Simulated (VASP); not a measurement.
# H4PdCl2O2 in VASP: single point with r2SCAN

Aim: the single point of H4PdCl2O2 with r2SCAN.

Program: VASP 6.6.1. These are calculated values, not measurements. Logs are shortened: lines on timing, memory, paths and dates and some standing lists are left out, and cuts for length are marked.

### 1 The cell of the first run

The cell holds a slab with vacuum, 9 atoms: a = 6.425 Å, b = 5.858 Å, c = 12.599 Å, α = 90.00°, β = 90.00°, γ = 102.24°.

### 2 Single point, r2SCAN, collinear spin

Contents of POSCAR:

```
H4PdCl2O2
1.0
    6.4248740000      0.0000000000      0.0000000000
   -1.2419000000      5.7244620000      0.0000000000
    0.0000000000      0.0000000000     12.5994850000
Pd Cl O H
1 2 2 4
Direct
    0.8190641082      1.0188473086      0.1561998573
    0.0723257082      0.3498227182      0.1737566588
    0.6955371809      0.6903027897      0.0569310622
    0.2561621093      0.8625401376      0.0525842827
    0.5323217490      0.1538000542      0.1711884088
    0.3631651115      0.7843221108      0.0246610908
    0.1477770313      0.7362436400      0.0803329313
    0.4129769309      0.0553927993      0.1302836936
    0.5544750708      0.3113444415      0.1430820144
```

Contents of INCAR.step1:

```
SYSTEM = H4PdCl2O2
ALGO = Normal
EDIFF = 1E-4
ENCUT = 520
GGA = PE
ISMEAR = -1
ISPIN = 2
LASPH = .TRUE.
LCHARG = .FALSE.
LMAXMIX = 4
LREAL = .FALSE.
LWAVE = .TRUE.
MAGMOM = 1.2 0.24 0.18 0 0.07 0 0 0 0
NBANDS = 34
NELM = 150
PREC = Accurate
SIGMA = 0.016
```

Contents of INCAR.step2:

```
SYSTEM = H4PdCl2O2
ALGO = Normal
EDIFF = 1E-7
ENCUT = 520
ISIF = 2
ISMEAR = -1
ISPIN = 2
ISTART = 1
LASPH = .TRUE.
LCHARG = .FALSE.
LMAXMIX = 4
LMIXTAU = .TRUE.
LORBIT = 11
LREAL = .FALSE.
LWAVE = .FALSE.
MAGMOM = 1.2 0.24 0.18 0 0.07 0 0 0 0
METAGGA = R2SCAN
NBANDS = 34
NELM = 150
PREC = Accurate
SIGMA = 0.016
```

Contents of KPOINTS:

```
Automatic mesh
0
Gamma
  3 3 1
  0.5 0.5 0
```

Potentials or basis: VASP PAW PBE potentials, release 64 (Pd, Cl, O, H).

On the command line:

```bash
> cat potpaw_PBE.64/Pd/POTCAR potpaw_PBE.64/Cl/POTCAR potpaw_PBE.64/O/POTCAR potpaw_PBE.64/H/POTCAR > POTCAR
> cp INCAR.step1 INCAR
> mpirun -np 1 vasp_std > vasp.out
> cp INCAR.step2 INCAR
> mpirun -np 1 vasp_std > vasp.out
```

OUTCAR:

```text
SYSTEM = H4PdCl2O2
   EDIFF = 1E-7
   ENCUT = 520
   ISIF = 2
   ISMEAR = -1
   ISPIN = 2
   ISTART = 1
   LASPH = .TRUE.
   LORBIT = 11
   LREAL = .FALSE.
   METAGGA = R2SCAN
   NELM = 150
   PREC = Accurate

 ion  position               nearest neighbor table
   1  0.819  0.019  0.156-   5 2.16   2 2.26   3 2.29
   2  0.072  0.350  0.174-   1 2.26
   3  0.696  0.690  0.057-   1 2.29
   4  0.256  0.863  0.053-   7 0.97   6 0.97
   5  0.532  0.154  0.171-   9 0.97   8 1.00   1 2.16
   6  0.363  0.784  0.025-   4 0.97
   7  0.148  0.736  0.080-   4 0.97
   8  0.413  0.055  0.130-   5 1.00
   9  0.554  0.311  0.143-   5 0.97

  Warning from LATTYP: Monoclinic adjustment (A1->A3, A2->A1, A3->A2)!
  LATTYP: Found a simple monoclinic cell.
 ALAT       =     5.8576258671
 B/A-ratio  =     2.1509542067
 C/A-ratio  =     1.0968392563
 COS(beta)  =    -0.2120142235

  Lattice vectors:

 A1 = (  -1.2419000000,   5.7244620000,   0.0000000000)
 A2 = (   0.0000000000,   0.0000000000,  12.5994850000)
 A3 = (   6.4248740000,   0.0000000000,   0.0000000000)

Analysis of symmetry for initial positions (statically):
=====================================================================
 Subroutine PRICEL returns:
 Original cell was already a primitive cell.

 Routine SETGRP: Setting up the symmetry group for a
 simple monoclinic supercell.

 Subroutine GETGRP returns: Found  1 space group operations
 (whereof  1 operations were pure point group operations)
 out of a pool of  4 trial point group operations.

The static configuration has the point symmetry C_1 .

Analysis of symmetry for dynamics (positions and initial velocities):
=====================================================================
 Subroutine PRICEL returns:
 Original cell was already a primitive cell.

 Routine SETGRP: Setting up the symmetry group for a
 simple monoclinic supercell.

 Subroutine GETGRP returns: Found  1 space group operations
 (whereof  1 operations were pure point group operations)
 out of a pool of  4 trial point group operations.

The dynamic configuration has the point symmetry C_1 .

Analysis of structural, dynamic, and magnetic symmetry:
=====================================================================
 Subroutine PRICEL returns:
 Original cell was already a primitive cell.

 Routine SETGRP: Setting up the symmetry group for a
 simple monoclinic supercell.

 Subroutine GETGRP returns: Found  1 space group operations
 (whereof  1 operations were pure point group operations)
 out of a pool of  4 trial point group operations.

The overall configuration has the point symmetry C_1 .

 Subroutine INISYM returns: Found  1 space group operations
 (whereof  1 operations are pure point group operations),
 and found     1 'primitive' translations

----------------------------------------------------------------------------------------

                                     Primitive cell

  volume of cell :     463.3958

  direct lattice vectors                    reciprocal lattice vectors
     6.424874000  0.000000000  0.000000000     0.155645076  0.033766600  0.000000000
    -1.241900000  5.724462000  0.000000000     0.000000000  0.174688905  0.000000000
     0.000000000  0.000000000 12.599485000     0.000000000  0.000000000  0.079368323

  length of vectors
     6.424874000  5.857625867 12.599485000     0.159265730  0.174688905  0.079368323

  position of ions in fractional coordinates (direct lattice)
     0.819064108  0.018847309  0.156199857
     0.072325708  0.349822718  0.173756659
     0.695537181  0.690302790  0.056931062
     0.256162109  0.862540138  0.052584283
     0.532321749  0.153800054  0.171188409
[... 45 lines left out ...]
  0.166667  0.166667  0.000000      2.000000
  0.500000  0.166667  0.000000      2.000000
 -0.166667  0.166667  0.000000      2.000000
  0.166667  0.500000  0.000000      2.000000
  0.500000  0.500000  0.000000      1.000000
   k-points           NKPTS =      5   k-points in BZ     NKDIM =      5   number of bands    NBANDS=     34
   number of dos      NEDOS =    301   number of ions     NIONS =      9
   total plane-waves  NPLWV = 221184
   dimension x,y,z NGX =    48 NGY =   48 NGZ =   96
   dimension x,y,z NGXF=    96 NGYF=   96 NGZF=  192
   ions per type =               1   2   2   4
   NGX,Y,Z   is equivalent  to a cutoff of  12.42, 13.62, 12.67 a.u.
   NGXF,Y,Z  is equivalent  to a cutoff of  24.84, 27.25, 25.33 a.u.
 SYSTEM =  H4PdCl2O2
   PREC   = accura    normal or accurate (medium, high low for compatibility)
   ISTART =      1    job   : 0-new  1-cont  2-samecut
   ICHARG =      0    charge: 1-file 2-atom 10-const
   ISPIN  =      2    spin polarized calculation?
   LNONCOLLINEAR =      F non collinear calculations
   LSORBIT =      F    spin-orbit coupling
   LASPH  =      T    aspherical Exc in radial PAW
   ENCUT  =  520.0 eV  38.22 Ry    6.18 a.u.  11.95 10.89 23.43*2*pi/ulx,y,z
   NELM   =    150;   NELMIN=  2; NELMDL=  0     # of ELM steps
   EDIFF  = 0.1E-06   stopping-criterion for ELM
   LREAL  =      F    real-space projection
   EDIFFG = 0.1E-05   stopping-criterion for IOM
   NSW    =      0    number of steps for IOM
   IBRION =     -1    ionic relax: 0-MD 1-quasi-New 2-CG
   NFREE  =      0    steps in history (QN), initial steepest desc. (CG)
   ISIF   =      2    stress and relaxation
   ISYM   =      2    0-nonsym 1-usesym 2-fastsym
   POTIM  = 0.5000    time-step for ionic-motion
   TEBEG  =    0.0;   TEEND  =   0.0 temperature during run
   PSTRESS=    0.0 pullay stress
   NELECT =      40.0000    total number of electrons
   NUPDOWN=      -1.0000    fix difference up-down
   EMIN   =  10.00;   EMAX   =-10.00  energy-range for DOS
   EFERMI =   0.00;   METHOD = LEGACY
   ISMEAR =    -1;   SIGMA  =   0.02  broadening in eV -4-tet -1-fermi 0-gaus
   EFERMI_NEDOS =   21; number of points for ismear=-14 and -15
   IALGO  =     38    algorithm
   IMIX   =      4    mixing-type and parameters
     AMIX     =   0.40;   BMIX     =  1.00
     AMIX_MAG =   1.60;   BMIX_MAG =  1.00
  volume/ion in A,a.u.               =      51.49       347.46
  Fermi-wavevector in a.u.,A,eV,Ry     =   0.723509  1.367234  7.122184  0.523466
  Thomas-Fermi vector in A             =   1.813744
   LORBIT       =     11    0 simple, 1 ext, 2 COOP (PROOUT), +10 PAW based schemes
   METAGGA = R2SCAN    functional components
   LHFCALC =     F    Hartree Fock is set to
   AEXX    =    0.0000 exact exchange contribution
   IVDW    =     0    specifies the selected vdW correction
   LEPSILON=     F    determine dielectric tensor
   LRPA    =     F    only Hartree local field effects (RPA)
 spin polarized calculation
  energy-cutoff  :      520.00
  volume of cell :      463.40
 maximum number of plane-waves:     12506
   NGX = 23   NGY = 21   NGZ = 47

 number of electron      39.9999997 magnetization       2.0000621

 Free energy of the ion-electron system (eV)
  ---------------------------------------------------
  ext. energy  EPLUGINS =         0.00000000
  ---------------------------------------------------
  free energy    TOTEN  =       -66.71516855 eV

  energy without entropy =      -66.71516855  energy(sigma->0) =      -66.71516855

 E-fermi :  -4.7738     XC(G=0):  -2.9025

 val. band max:       -5.1276421587   @ k =  -0.1667   0.1667   0.0000
 cond. band min:      -4.4195406381   @ k =   0.5000   0.5000   0.0000
 fundamental gap:      0.7081015206
 Fermi energy:        -4.7738349521

 spin component 1

 k-point     1 :       0.1667    0.1667    0.0000
  band No.  band energies     occupation
      1     -26.4029      1.00000
      2     -25.6899      1.00000
      3     -19.7353      1.00000
      4     -19.5182      1.00000
      5     -13.3269      1.00000
      6     -12.5087      1.00000
[... 164 lines left out ...]
     31       4.2725      0.00000
     32       4.5025      0.00000
 Fermi energy:        -4.7738349521

 spin component 2

 k-point     1 :       0.1667    0.1667    0.0000
  band No.  band energies     occupation
      1     -26.1830      1.00000
      2     -25.6400      1.00000
      3     -19.4068      1.00000
      4     -19.1441      1.00000
      5     -13.2346      1.00000
      6     -12.4862      1.00000
[... 164 lines left out ...]
     31       4.3564      0.00000
     32       4.5635      0.00000
 [bands above 32 left out]

------------------------ aborting loop because EDIFF is reached ----------------------------------------

  FORCE on cell =-STRESS in cart. coord.  units (eV):
  Direction    XX          YY          ZZ          XY          YZ          ZX
  --------------------------------------------------------------------------------------
  -------------------------------------------------------------------------------------
  Total        0.0970775     -0.6838999     -0.1798407     -0.5090121     -0.0804512     -0.0967009
  in kB        0.3356427     -2.3645637     -0.6217939     -1.7598944     -0.2781576     -0.3343404
  external PRESSURE =      -0.8835716 kB  Pullay stress =       0.0000000 kB

 VOLUME and BASIS-vectors are now :
 -----------------------------------------------------------------------------
  energy-cutoff  :      520.00
  volume of cell :      463.40
      direct lattice vectors                 reciprocal lattice vectors
     6.424874000  0.000000000  0.000000000     0.155645076  0.033766600  0.000000000
    -1.241900000  5.724462000  0.000000000     0.000000000  0.174688905  0.000000000
     0.000000000  0.000000000 12.599485000     0.000000000  0.000000000  0.079368323

 POSITION                                       TOTAL-FORCE (eV/Angst)
 -----------------------------------------------------------------------------------
      5.23898      0.10789      1.96804         0.016731      0.005316     -0.020121
      0.03024      2.00255      2.18924        -0.011679     -0.031865     -0.008233
      3.61145      3.95161      0.71730         0.000251      0.020175      0.019112
      0.57462      4.93758      0.66253        -0.002944      0.160745      0.022644
      3.22910      0.88042      2.15689         0.034766     -0.063361      0.040507
      1.35924      4.48982      0.31072         0.149252     -0.038511     -0.067206
      0.03511      4.21460      1.01215        -0.130094     -0.108509      0.075083
      2.58453      0.31709      1.64151        -0.067966     -0.102395     -0.044177
      3.17577      1.78228      1.80276         0.011683      0.158405     -0.017608
 -----------------------------------------------------------------------------------
    total drift:                                0.001839      0.001814     -0.001163

  FREE ENERGIE OF THE ION-ELECTRON SYSTEM (eV)
  ---------------------------------------------------
  free  energy   TOTEN  =       -66.7151685477 eV

  energy  without entropy=      -66.7151685477  energy(sigma->0) =      -66.71516855

 total charge

# of ion       s       p       d       tot
------------------------------------------
    1        0.434   0.375   8.288   9.097
    2        1.608   3.507   0.000   5.115
    3        1.606   3.524   0.000   5.130
    4        1.567   3.666   0.000   5.233
    5        1.564   3.645   0.000   5.209
    6        0.614   0.134   0.000   0.748
    7        0.615   0.134   0.000   0.749
    8        0.560   0.129   0.000   0.689
    9        0.607   0.132   0.000   0.739
--------------------------------------------------
tot          9.174  15.247   8.288  32.710

 magnetization (x)

# of ion       s       p       d       tot
------------------------------------------
    1        0.058   0.034   1.185   1.277
    2        0.007   0.225   0.000   0.232
    3        0.005   0.168   0.000   0.173
    4        0.001   0.003   0.000   0.003
    5        0.010   0.123   0.000   0.132
    6        0.001  -0.000   0.000   0.001
    7        0.000   0.000   0.000   0.000
    8       -0.001   0.001   0.000   0.000
    9       -0.002   0.002   0.000   0.001
--------------------------------------------------
tot          0.078   0.556   1.185   1.820
```

Run time: 40 min. Hardware: 1 thread of Intel Xeon Platinum 8259CL at 2.50GHz (Skylake/Cascade Lake), shared host; peak memory 0.89 GiB.

Results:

- Free energy: -66.7152 eV
- Largest force: 0.185 eV/Å
- Band gap on the k mesh: 0.71 eV
- Net moment: 2.00 μB per cell
- Site moments: Pd +1.28; Cl +0.23, +0.17; O +0.00, +0.13; H +0.00 μB
- Valence electrons inside the program's atomic spheres: Pd 9.10; Cl 5.12, 5.13; O 5.23, 5.21; H 0.75, 0.69, 0.74 (each value once)

Forces in eV/Å, atoms in the order of the input:
```
Pd   0.017  0.005 -0.020
Cl  -0.012 -0.032 -0.008
Cl   0.000  0.020  0.019
O   -0.003  0.161  0.023
O    0.035 -0.063  0.041
H    0.149 -0.039 -0.067
H   -0.130 -0.109  0.075
H   -0.068 -0.102 -0.044
H    0.012  0.158 -0.018
```

Caveat: there is no dipole correction, which matters where the two faces differ; the PAW data sets were made with another functional, which shifts forces and pressure a little.
